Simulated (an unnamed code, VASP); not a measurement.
One calculation of GaSb, two programs

Contents of INCAR:

```
ALGO = Normal
DIPOL = 0.5 0.5 0.390
EDIFF = 1E-6
ENCUT = 400
GGA = PE
GGA_COMPAT = False
IDIPOL = 3
ISIF = 2
ISMEAR = 0
IVDW = 12
LASPH = True
LCHARG = False
LDIPOL = True
LREAL = False
LWAVE = False
NBANDS = 26
NELM = 120
NELMDL = -8
PREC = Accurate
SIGMA = 0.05
```

KPOINTS

```
k-points
0
Gamma
  6 6 1
```

The input POSCAR:

```
GaSb
1.0
    4.3491655765      0.0000000000      0.0000000000
   -2.1745827882      3.7664878745      0.0000000000
    0.0000000000      0.0000000000     18.9102903910
Ga Sb
2 2
Direct
    0.3333333333      0.6666666667      0.2752546411
    0.0000000000      1.8888888889      0.5425770932
    0.6666666667      0.3333333333      0.2379656741
    0.3333333333      1.5555555556      0.5052881261
```

Input for the unnamed code:

```yaml
crystal:
  lattice:
    - [4.3491655765, 0.0, 0.0]
    - [-2.1745827882, 3.7664878745, 0.0]
    - [0.0, 0.0, 18.910290391]
  atoms:
    - { symbol: Ga, position: [0.3333333333, 0.6666666667, 0.2752546411] }
    - { symbol: Sb, position: [0.6666666667, 0.3333333333, 0.2379656741] }
    - { symbol: Ga, position: [0.0, 1.8888888889, 0.5425770932] }
    - { symbol: Sb, position: [0.3333333333, 1.5555555556, 0.5052881261] }
basis:
  ecutwfc: 420
kpoints:
  mp_grid: { grid: [6, 6, 1] }
hamiltonian:
  xc: pbe
  pseudopotentials: { kind: paw, paw: { folder: soft_1 } }
  dispersion: d3bj
scf:
  occupations: { method: gaussian, width: 0.05 }
output:
  forces: true
  eigenvalues: true
efield:
  axis: 3
  dipole_correction: true
  ramp_width: 0.04
```

Alike in both runs: task single point; functional PBE; dispersion D3(BJ); k mesh 6 × 6 × 1; occupations gaussian, width 0.05 eV; no spin polarisation.

```csv
,VASP,unnamed code
version,VASP 6.6.1,unnamed code
potentials or method,"VASP PAW PBE potentials, release 64 (Ga_d, Sb)","scalar-relativistic, plane waves, PAW"
plane-wave cutoff (eV),400,420
valence electrons in the cell,36,56
```

The unnamed code gave:

| Quantity | Value |
| --- | --- |
| gap on the k mesh at the Fermi level (eV) | 0.31 |
| least direct gap on the mesh (eV) | 0.31 |
| rms of the force components (eV/Å) | 0.059 |

Question: Estimate VASP's values.

Answer: gap on the k mesh at the Fermi level (eV): 0.29; least direct gap on the mesh (eV): 0.29; rms of the force components (eV/Å): 0.064.

VASP's potentials hold 36 valence electrons a cell and the unnamed code's 56, so a difference there can come from the potentials and not from the codes.

Neither program's run includes spin-orbit coupling.

Time and hardware:

|  | unnamed code | VASP |
| --- | --- | --- |
| wall time | 22 s | not given |
| run on | 1 thread | 1 core |
| processor | Arm Neoverse V2 | Intel Xeon Platinum 8488C (Sapphire Rapids) |
| launch command | `dft run input.yaml --threads 1 --pin off --max-ram 3072MiB --backend cpu --events-out ev --progress --plain --runs-dir out` | `mpirun -np 1 vasp_std > vasp.out` |

Each time is that of a single run on a host shared with other jobs, which can slow it. A run may also have computed things that aren't shown. The unnamed code was a development build.
